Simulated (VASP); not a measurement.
The system is InP3.

```xyz
4
Lattice="0.0000 3.4857 3.4857 3.4857 0.0000 3.4857 3.4857 3.4857 0.0000" Properties=species:S:1:pos:R:3 pbc="T T T"
In    0.0000    0.0000    0.0000
P     3.4857    3.4857    3.4857
P     1.7429    1.7429    1.7429
P     5.2286    5.2286    5.2286
```

- Program: VASP 6.6.1
- Task: relaxation of cell and atoms
- Functional: r2SCAN
- Potentials or basis: VASP PAW PBE potentials, release 64 (In_d, P)
- Cutoff: 550 eV
- k mesh: 4 × 4 × 4
- Occupations: gaussian, width 0.1 eV
- Spin: no spin polarisation

At the start: pressure -11.7 GPa; volume 21.18 Å³/atom.

Question: Where does the relaxation end?

Answer: Over 3 steps the energy falls by 182.9 meV/atom and the volume is 16.92 Å³/atom (-20.1 %); space group Fm-3m (No. 225, to 0.1 Å) before and after.

Step by step:
```
step  energy change (eV)  largest force (eV/Å)  pressure (GPa)  volume (Å³)
   1              0.0000                0.0000          -11.68        84.70
   2             -0.7305                0.0000            0.64        67.15
   3             -0.7316                0.0000            0.05        67.68
```

Final structure:
```yaml
crystal:
  lattice:
    - [0.00000, 3.23449, 3.23449]
    - [3.23449, 0.00000, 3.23449]
    - [3.23449, 3.23449, 0.00000]
  atoms:
    - { symbol: In, position: [0.00000, 0.00000, 0.00000] }
    - { symbol: P, position: [0.50000, 0.50000, 0.50000] }
    - { symbol: P, position: [0.25000, 0.25000, 0.25000] }
    - { symbol: P, position: [0.75000, 0.75000, 0.75000] }
```

Caveat: the k points lie up to 0.42 Å⁻¹ apart in the final cell, too coarse for converged energies and pressures of a metal; the volume moved by over 15 % at a fixed basis, so the end points are rough; the PAW data sets were made with another functional, which shifts forces and pressure a little.

Time and hardware: the r2SCAN cell relaxation behind this (4 atoms in its input) took 6 min of wall time on one MPI rank of Intel Xeon 8481C. Command: `mpirun -np 1 vasp_std > vasp.out`. The host was shared, so the time is rough.
